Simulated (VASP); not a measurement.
A run of VASP 6.6.1 is set up as follows.

Contents of POSCAR:

```
BaZnPF
1.0
    4.1832784105      0.0000000000      0.0000000000
    0.0000000000      4.1832784105      0.0000000000
    0.0000000000      0.0000000000      9.5873705668
Ba Zn P F
2 2 2 2
Direct
    0.5000000000      0.0000000000      0.3311857407
    0.0000000000      0.5000000000      0.6688142593
    0.5000000000      0.5000000000      0.0000000000
    0.0000000000      0.0000000000      0.0000000000
    0.0000000000      0.5000000000      0.1468826657
    0.5000000000      0.0000000000      0.8531173343
    0.5000000000      0.5000000000      0.5000000000
    0.0000000000      0.0000000000      0.5000000000
```

The input INCAR.step1:

```
ALGO = Normal ; EDIFF = 1E-4
ENCUT = 520 ; GGA = PE
ISMEAR = 0 ; LASPH = True
LCHARG = False ; LREAL = False
LWAVE = True ; NBANDS = 44
NELM = 60 ; PREC = Accurate
SIGMA = 0.01
```

Contents of INCAR.step2:

```
ALGO = Normal ; EDIFF = 1E-7
ENCUT = 520 ; ISIF = 2
ISMEAR = 0 ; ISTART = 1
LASPH = True ; LCHARG = True
LELF = True ; LMIXTAU = True
LREAL = False ; LVHAR = True
LWAVE = False ; METAGGA = R2SCAN
NBANDS = 44 ; NELM = 60
PREC = Accurate ; SIGMA = 0.01
```

Contents of KPOINTS:

```
k-points
0
Gamma
  6 6 2
```

Potentials or basis: VASP PAW PBE potentials, release 64 (Ba_sv, Zn, P, F).

Run with:

```bash
$ cat potpaw_PBE.64/Ba_sv/POTCAR potpaw_PBE.64/Zn/POTCAR potpaw_PBE.64/P/POTCAR potpaw_PBE.64/F/POTCAR > POTCAR
$ cp INCAR.step1 INCAR
$ mpirun -np 1 vasp_std > vasp.out
$ cp INCAR.step2 INCAR
$ mpirun -np 1 vasp_std > vasp.out
```

**Question.** What does it give for the band gap on the k mesh?

**Answer.** 0.74 eV.

**Question.** What does it give for the pressure?

**Answer.** -1.3 GPa.

**Question.** Predict the largest force.

**Answer.** 0.178 eV/Å.

Forces in eV/Å, atoms in the order of the input:
```
Ba   0.000  0.000  0.022
Ba   0.000  0.000 -0.022
Zn   0.000  0.000  0.000
Zn   0.000  0.000  0.000
P    0.000  0.000 -0.178
P    0.000  0.000  0.178
F    0.000  0.000  0.000
F    0.000  0.000  0.000
```

Caveat: semilocal functionals underestimate gaps, and a narrow one can read as zero; the PAW data sets were made with another functional, which shifts forces and pressure a little; spin-orbit coupling is left out, which moves the levels of the heavy elements. A k mesh can miss the band edges.

Time and hardware: the r2SCAN single point behind this (8 atoms in its input) needed 4.9 min (wall time) on one MPI rank of Intel Xeon 6975P-C (Granite Rapids). The host was shared with other jobs, which can slow a run.
